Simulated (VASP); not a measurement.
# YN (Fm-3m) in VASP: notebook

YN is run at these levels: PBE; tasks: single point.

All numbers are computed with VASP 6.6.1; they aren't measurements. Logs are shortened: lines on timing, memory, paths and dates and some standing lists are left out, and cuts for length are marked.

## (1) The cell of the first run

The structure is cubic, space group Fm-3m (No. 225). The conventional cell has a = 4.877 Å, b = 4.877 Å, c = 4.877 Å, α = 90.00°, β = 90.00°, γ = 90.00°. Within 3.2 Å of Y (site symmetry m-3m) lie 6 N at 2.44 Å. Within 3.2 Å of N (site symmetry m-3m) lie 6 Y at 2.44 Å.

## (2) Single point, PBE

INCAR reads:

```
PREC = Accurate
ENCUT = 600
EDIFF = 1E-6
ISMEAR = 0
SIGMA = 0.018000000000000002
LREAL = False
LASPH = True
NELM = 120
ALGO = Normal
ISIF = 2
LWAVE = False
LCHARG = False
GGA = PE
NBANDS = 15
GGA_COMPAT = False
```

KPOINTS reads:

```
regular mesh
0
Gamma
  9 9 9
```

POSCAR reads:

```
YN
1.0
    0.0000000000      2.4385000000      2.4385000000
    2.4385000000      0.0000000000      2.4385000000
    2.4385000000      2.4385000000      0.0000000000
Y N
1 1
Direct
    0.0000000000      0.0000000000      0.0000000000
    0.5000000000      0.5000000000      0.5000000000
```

Potentials or basis: VASP PAW PBE potentials, release 64 (Y_sv, N).

Run with:

```bash
$ cat potpaw_PBE.64/Y_sv/POTCAR potpaw_PBE.64/N/POTCAR > POTCAR
$ mpirun -np 1 vasp_std > vasp.out
```

OUTCAR:

```text
PREC = Accurate
   ENCUT = 600
   EDIFF = 1E-6
   ISMEAR = 0
   LREAL = False
   LASPH = True
   NELM = 120
   ISIF = 2
   GGA = PE

 ion  position               nearest neighbor table
   1  0.000  0.000  0.000-   2 2.44   2 2.44   2 2.44   2 2.44   2 2.44   2 2.44
   2  0.500  0.500  0.500-   1 2.44   1 2.44   1 2.44   1 2.44   1 2.44   1 2.44

  LATTYP: Found a face centered cubic cell.
 ALAT       =     4.8770000000

  Lattice vectors:

 A1 = (   0.0000000000,   2.4385000000,   2.4385000000)
 A2 = (   2.4385000000,   0.0000000000,   2.4385000000)
 A3 = (   2.4385000000,   2.4385000000,   0.0000000000)

Analysis of symmetry for initial positions (statically):
=====================================================================
 Subroutine PRICEL returns:
 Original cell was already a primitive cell.

 Routine SETGRP: Setting up the symmetry group for a
 face centered cubic supercell.

 Subroutine GETGRP returns: Found 48 space group operations
 (whereof 48 operations were pure point group operations)
 out of a pool of 48 trial point group operations.

The static configuration has the point symmetry O_h .

Analysis of symmetry for dynamics (positions and initial velocities):
=====================================================================
 Subroutine PRICEL returns:
 Original cell was already a primitive cell.

 Routine SETGRP: Setting up the symmetry group for a
 face centered cubic supercell.

 Subroutine GETGRP returns: Found 48 space group operations
 (whereof 48 operations were pure point group operations)
 out of a pool of 48 trial point group operations.

The dynamic configuration has the point symmetry O_h .

 Subroutine INISYM returns: Found 48 space group operations
 (whereof 48 operations are pure point group operations),
 and found     1 'primitive' translations

----------------------------------------------------------------------------------------

                                     Primitive cell

  volume of cell :      29.0000

  direct lattice vectors                    reciprocal lattice vectors
     0.000000000  2.438500000  2.438500000    -0.205044084  0.205044084  0.205044084
     2.438500000  0.000000000  2.438500000     0.205044084 -0.205044084  0.205044084
     2.438500000  2.438500000  0.000000000     0.205044084  0.205044084 -0.205044084

  length of vectors
     3.448559772  3.448559772  3.448559772     0.355146772  0.355146772  0.355146772

  position of ions in fractional coordinates (direct lattice)
     0.000000000  0.000000000  0.000000000
     0.500000000  0.500000000  0.500000000

  ion indices of the primitive-cell ions
   primitive index   ion index
                 1           1
                 2           2

----------------------------------------------------------------------------------------

 KPOINTS: regular mesh

Automatic generation of k-mesh.
 Grid dimensions read from file:
 generate k-points for:    9    9    9

 Generating k-lattice:

  Cartesian coordinates                     Fractional coordinates (reciprocal lattice)
    -0.022782676  0.022782676  0.022782676     0.111111111  0.000000000  0.000000000
     0.022782676 -0.022782676  0.022782676     0.000000000  0.111111111  0.000000000
     0.022782676  0.022782676 -0.022782676     0.000000000  0.000000000  0.111111111

  Length of vectors
     0.039460752  0.039460752  0.039460752

  Shift w.r.t. Gamma in fractional coordinates (k-lattice)
     0.000000000  0.000000000  0.000000000

 Subroutine IBZKPT returns following result:
 ===========================================

 Found     35 irreducible k-points:

 Following reciprocal coordinates:
            Coordinates               Weight
  0.000000  0.000000  0.000000      1.000000
  0.111111  0.000000  0.000000      8.000000
  0.222222  0.000000  0.000000      8.000000
  0.333333  0.000000  0.000000      8.000000
  0.444444  0.000000  0.000000      8.000000
  0.111111  0.111111  0.000000      6.000000
[... 16 lines left out ...]
 -0.333333  0.333333  0.000000     12.000000
  0.444444  0.444444  0.000000      6.000000
 [... further k-points ...]
   k-points           NKPTS =     35   k-points in BZ     NKDIM =     35   number of bands    NBANDS=     15
   number of dos      NEDOS =    301   number of ions     NIONS =      2
   total plane-waves  NPLWV =  21952
   dimension x,y,z NGX =    28 NGY =   28 NGZ =   28
   dimension x,y,z NGXF=    56 NGYF=   56 NGZF=   56
   ions per type =               1   1
   NGX,Y,Z   is equivalent  to a cutoff of  13.50, 13.50, 13.50 a.u.
   NGXF,Y,Z  is equivalent  to a cutoff of  27.00, 27.00, 27.00 a.u.
 SYSTEM =  unknown system
   PREC   = accura    normal or accurate (medium, high low for compatibility)
   ISTART =      0    job   : 0-new  1-cont  2-samecut
   ICHARG =      2    charge: 1-file 2-atom 10-const
   ISPIN  =      1    spin polarized calculation?
   LNONCOLLINEAR =      F non collinear calculations
   LSORBIT =      F    spin-orbit coupling
   LASPH  =      T    aspherical Exc in radial PAW
   ENCUT  =  600.0 eV  44.10 Ry    6.64 a.u.   6.89  6.89  6.89*2*pi/ulx,y,z
   NELM   =    120;   NELMIN=  2; NELMDL= -5     # of ELM steps
   EDIFF  = 0.1E-05   stopping-criterion for ELM
   LREAL  =      F    real-space projection
   EDIFFG = 0.1E-04   stopping-criterion for IOM
   NSW    =      0    number of steps for IOM
   IBRION =     -1    ionic relax: 0-MD 1-quasi-New 2-CG
   NFREE  =      0    steps in history (QN), initial steepest desc. (CG)
   ISIF   =      2    stress and relaxation
   ISYM   =      2    0-nonsym 1-usesym 2-fastsym
   POTIM  = 0.5000    time-step for ionic-motion
   TEBEG  =    0.0;   TEEND  =   0.0 temperature during run
   PSTRESS=    0.0 pullay stress
   NELECT =      16.0000    total number of electrons
   NUPDOWN=      -1.0000    fix difference up-down
   EMIN   =  10.00;   EMAX   =-10.00  energy-range for DOS
   EFERMI =   0.00;   METHOD = LEGACY
   ISMEAR =     0;   SIGMA  =   0.02  broadening in eV -4-tet -1-fermi 0-gaus
   EFERMI_NEDOS =   21; number of points for ismear=-14 and -15
   IALGO  =     38    algorithm
   IMIX   =      4    mixing-type and parameters
     AMIX     =   0.40;   BMIX     =  1.00
     AMIX_MAG =   1.60;   BMIX_MAG =  1.00
  volume/ion in A,a.u.               =      14.50        97.85
  Fermi-wavevector in a.u.,A,eV,Ry     =   1.342710  2.537353 24.529520  1.802869
  Thomas-Fermi vector in A             =   2.470842
   LORBIT       =      0    0 simple, 1 ext, 2 COOP (PROOUT), +10 PAW based schemes
   GGA     = PE    functional components
   LHFCALC =     F    Hartree Fock is set to
   AEXX    =    0.0000 exact exchange contribution
   IVDW    =     0    specifies the selected vdW correction
   LEPSILON=     F    determine dielectric tensor
   LRPA    =     F    only Hartree local field effects (RPA)
 non-spin polarized calculation
 Gauss-broadening in eV      SIGMA  =   0.02
  energy-cutoff  :      600.00
  volume of cell :       29.00
 maximum number of plane-waves:       981
   NGX = 13   NGY = 13   NGZ = 13

 number of electron      16.0000002 magnetization

 Free energy of the ion-electron system (eV)
  ---------------------------------------------------
  ext. energy  EPLUGINS =         0.00000000
  ---------------------------------------------------
  free energy    TOTEN  =       -18.22537160 eV

  energy without entropy =      -18.22537160  energy(sigma->0) =      -18.22537160

 E-fermi :   4.3201     XC(G=0): -11.2819

 val. band max:        4.1987593868   @ k =   0.0000   0.0000   0.0000
 cond. band min:       4.4338237945   @ k =   0.4444   0.4444   0.0000
 fundamental gap:      0.2350644077
 Fermi energy:         4.3201269203

 k-point     1 :       0.0000    0.0000    0.0000
  band No.  band energies     occupation
      1     -36.6028      2.00000
      2     -16.2397      2.00000
      3     -16.2397      2.00000
      4     -16.2397      2.00000
      5      -8.7350      2.00000
      6       4.1988      2.00000
      7       4.1988      2.00000
      8       4.1988      2.00000
      9       7.3496      0.00000
     10       7.3496      0.00000
     11       7.3496      0.00000
     12       8.4186      0.00000
     13       9.3469      0.00000
     14       9.3469      0.00000
     15      15.0554      0.00000

 k-point     2 :       0.1111    0.0000    0.0000
  band No.  band energies     occupation
      1     -36.5885      2.00000
      2     -16.3952      2.00000
      3     -16.2499      2.00000
      4     -16.2499      2.00000
      5      -8.5175      2.00000
      6       3.4497      2.00000
      7       3.7864      2.00000
      8       3.7864      2.00000
      9       7.4420      0.00000
     10       7.6519      0.00000
     11       7.6519      0.00000
     12       9.1166      0.00000
     13       9.9676      0.00000
     14       9.9676      0.00000
     15      15.8516      0.00000

 k-point     3 :       0.2222    0.0000    0.0000
  band No.  band energies     occupation
      1     -36.5522      2.00000
      2     -16.7599      2.00000
      3     -16.2754      2.00000
      4     -16.2754      2.00000
      5      -7.9838      2.00000
      6       2.0889      2.00000
      7       3.0052      2.00000
      8       3.0052      2.00000
      9       7.7435      0.00000
     10       8.4439      0.00000
     11       8.4439      0.00000
     12      10.4884      0.00000
     13      11.3929      0.00000
     14      11.3929      0.00000
     15      17.6035      0.00000

 k-point     4 :       0.3333    0.0000    0.0000
  band No.  band energies     occupation
      1     -36.5105      2.00000
      2     -17.1352      2.00000
      3     -16.3040      2.00000
      4     -16.3040      2.00000
      5      -7.3878      2.00000
      6       0.8901      2.00000
      7       2.3411      2.00000
      8       2.3411      2.00000
      9       8.4861      0.00000
     10       9.5322      0.00000
     11       9.5322      0.00000
     12      11.4786      0.00000
     13      12.9914      0.00000
     14      12.9914      0.00000
     15      18.2149      0.00000
[... 307 lines left out ...]
 k-point    22 :      -0.4444    0.3333    0.0000
  band No.  band energies     occupation
      1     -36.4459      2.00000
      2     -17.0328      2.00000
      3     -16.7517      2.00000
      4     -16.4947      2.00000
      5      -7.8659      2.00000
      6       2.0854      2.00000
      7       2.5925      2.00000
      8       3.0027      2.00000
      9       6.3440      0.00000
     10      10.7306      0.00000
     11      11.4561      0.00000
     12      12.0898      0.00000
     13      12.5732      0.00000
     14      15.5905      0.00000
     15      16.2775      0.00000

 k-point    23 :      -0.3333    0.3333    0.0000
  band No.  band energies     occupation
      1     -36.4497      2.00000
      2     -16.9900      2.00000
      3     -16.8600      2.00000
      4     -16.4318      2.00000
      5      -7.5949      2.00000
      6       1.4273      2.00000
      7       2.5025      2.00000
      8       2.5995      2.00000
      9       7.8209      0.00000
     10       9.8193      0.00000
     11      10.7073      0.00000
     12      11.8349      0.00000
     13      13.8133      0.00000
     14      16.4521      0.00000
     15      17.3095      0.00000

 k-point    24 :       0.4444    0.4444    0.0000
  band No.  band energies     occupation
      1     -36.4454      2.00000
      2     -17.0917      2.00000
      3     -16.5629      2.00000
      4     -16.5629      2.00000
      5      -8.2571      2.00000
      6       2.5521      2.00000
      7       3.7980      2.00000
      8       3.7980      2.00000
      9       4.4338      0.00000
     10      11.0272      0.00000
     11      11.3807      0.00000
     12      12.0816      0.00000
     13      12.0816      0.00000
     14      14.4746      0.00000
     15      16.1231      0.00000

 [... further k-points ...]
[... 5 lines left out ...]
  --------------------------------------------------------------------------------------
  -------------------------------------------------------------------------------------
  Total        0.4895027      0.4895027      0.4895027     -0.0000000     -0.0000000      0.0000000
  in kB       27.0437798     27.0437798     27.0437798     -0.0000000     -0.0000000      0.0000000
  external PRESSURE =      27.0437798 kB  Pullay stress =       0.0000000 kB

 VOLUME and BASIS-vectors are now :
 -----------------------------------------------------------------------------
  energy-cutoff  :      600.00
  volume of cell :       29.00
      direct lattice vectors                 reciprocal lattice vectors
     0.000000000  2.438500000  2.438500000    -0.205044084  0.205044084  0.205044084
     2.438500000  0.000000000  2.438500000     0.205044084 -0.205044084  0.205044084
     2.438500000  2.438500000  0.000000000     0.205044084  0.205044084 -0.205044084

 POSITION                                       TOTAL-FORCE (eV/Angst)
 -----------------------------------------------------------------------------------
      0.00000      0.00000      0.00000         0.000000     -0.000000      0.000000
      2.43850      2.43850      2.43850        -0.000000      0.000000     -0.000000
 -----------------------------------------------------------------------------------
    total drift:                                0.000000      0.000000      0.000000

  FREE ENERGIE OF THE ION-ELECTRON SYSTEM (eV)
  ---------------------------------------------------
  free  energy   TOTEN  =       -18.2253715982 eV

  energy  without entropy=      -18.2253715982  energy(sigma->0) =      -18.22537160
```

Run time: 12 s. Hardware: 1 thread of Intel Xeon 6975P-C (Granite Rapids), shared host; peak memory 0.18 GiB.

Results:

```yaml
Free_energy: -18.2254 eV
Pressure: 2.7 GPa
Band_gap_on_the_k_mesh: 0.23 eV, indirect (least direct gap 0.64 eV)
```

A k mesh can miss the band edges.

## (3) Single point, PBE

INCAR reads:

```
SYSTEM = YN
  PREC = Accurate
  ENCUT = 600
  EDIFF = 1E-6
  ISMEAR = 0
  SIGMA = 0.019000000000000003
  LREAL = .False.
  LASPH = .True.
  NELM = 120
  ALGO = Normal
  ISIF = 2
  LWAVE = .False.
  LCHARG = .False.
  GGA = PE
  NBANDS = 15
  GGA_COMPAT = .False.
```

KPOINTS reads:

```
regular mesh
0
Gamma
  9 9 9
  0 0 0
```

POSCAR is that of step 2.

Potentials or basis: VASP PAW PBE potentials, release 64 (Y_sv, N).

Run with:

```bash
$ cat potpaw_PBE.64/Y_sv/POTCAR potpaw_PBE.64/N/POTCAR > POTCAR
$ mpirun -np 1 vasp_std > vasp.out
```

It took 12 s on 1 thread of Intel Xeon 6975P-C (Granite Rapids), shared host; peak memory 0.18 GiB.

It converged, with:

```
Free energy            : -18.2254 eV
Pressure               : 2.7 GPa
Band gap on the k mesh : 0.23 eV, indirect (least direct gap 0.64 eV)
```

Levels at points of the mesh, in eV from the valence-band top:
| k point | band 4 | band 5 | band 6 | band 7 | band 8 | band 9 | band 10 | band 11 | band 12 | band 13 |
| --- | --- | --- | --- | --- | --- | --- | --- | --- | --- | --- |
| (0.00, 0.00, 0.00) | -20.44 | -12.93 | 0.00 | 0.00 | 0.00 | 3.15 | 3.15 | 3.15 | 4.22 | 5.15 |

(Part 1 of 2 ends here.)
